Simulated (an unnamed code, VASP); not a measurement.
# One calculation of Si, two programs

Contents of POSCAR:

```
Si
1.0
   -0.0506090239      2.7259522496      2.7259522496
    2.7259522496     -0.0506090239      2.7259522496
    2.7259522496      2.7259522496     -0.0506090239
Si
2
Direct
   -0.0011050607     -0.0011050607     -0.0011050607
    0.2511050607      0.2511050607      0.2511050607
```

INCAR.step1

```
SYSTEM = Si
PREC = Accurate
ENCUT = 520
ISMEAR = 0
SIGMA = 0.01
LREAL = .False.
LASPH = .True.
NELM = 80
NBANDS = 11
GGA = PE
ALGO = Normal
EDIFF = 1E-4
LWAVE = .True.
LCHARG = .False.
```

INCAR.step2

```
SYSTEM = Si
PREC = Accurate
ENCUT = 520
EDIFF = 1E-7
ISMEAR = 0
SIGMA = 0.01
LREAL = .False.
LASPH = .True.
NELM = 80
ALGO = Normal
ISIF = 2
LWAVE = .False.
LCHARG = .False.
METAGGA = R2SCAN
LMIXTAU = .True.
NBANDS = 11
ISTART = 1
```

KPOINTS

```
regular mesh
0
Gamma
  8 8 8
  0 0 0
```

Input for the unnamed code:

```yaml
crystal:
  lattice:
    - [-0.0506090239, 2.7259522496, 2.7259522496]
    - [2.7259522496, -0.0506090239, 2.7259522496]
    - [2.7259522496, 2.7259522496, -0.0506090239]
  atoms:
    - { symbol: Si, position: [-0.0011050607, -0.0011050607, -0.0011050607] }
    - { symbol: Si, position: [0.2511050607, 0.2511050607, 0.2511050607] }
kpoints:
  mp_grid: { grid: [8, 8, 8] }
  band_path:
    path:
      - [0.0, 0.0, 0.0]
      - [0.5, 0.0, 0.5]
      - [0.625, 0.25, 0.625]
      - [0.375, 0.375, 0.75]
      - [0.5, 0.5, 0.5]
      - [0.5, 0.25, 0.75]
      - [0.0, 0.427083, 0.427083]
    npoints: 1
hamiltonian:
  xc: r2scan
scf:
  occupations: { method: fixed }
  n_extra_bands: 4
output:
  forces: true
  stress: true
  eigenvalues: true
  write_density: true
  write_potential: true
  elf: true
  volumetric_format: npy
```

Change from the starting cell: epitaxial_111 strain +2.0%.

Alike in both runs: task single point; functional r2SCAN; k mesh 8 × 8 × 8; no spin polarisation.

```csv
,VASP,unnamed code
version,VASP 6.6.1,unnamed code
potentials or method,"VASP PAW PBE potentials, release 64 (Si)","plane waves, PAW"
plane-wave cutoff (eV),520,500
occupations,"gaussian, width 0.01 eV",fixed
valence electrons in the cell,8,8
```

|  | VASP | unnamed code | unnamed code less VASP |
| --- | --- | --- | --- |
| gap on the k mesh at the Fermi level (eV) | 0.70 | 0.69 | -0.012 |
| pressure (GPa) | -3.1 | -2.9 | +0.22 |
| traceless stress, the component that is largest in VASP (GPa) | 1.45 | 1.44 | -0.012 |

VASP's potentials were made for PBE, not for r2SCAN.

Run times:

- unnamed code: 1.8 s of wall time on 2 threads of an AMD EPYC 7R13 (Zen 3), started by `dft run input.yaml --threads 2 --pin off --max-ram 20275MiB --backend cpu --events-out ev --progress --plain --runs-dir out`.

Each run was timed once on a host shared with other jobs, which can slow it. A time includes anything else that the run computed. The unnamed code was a development build.
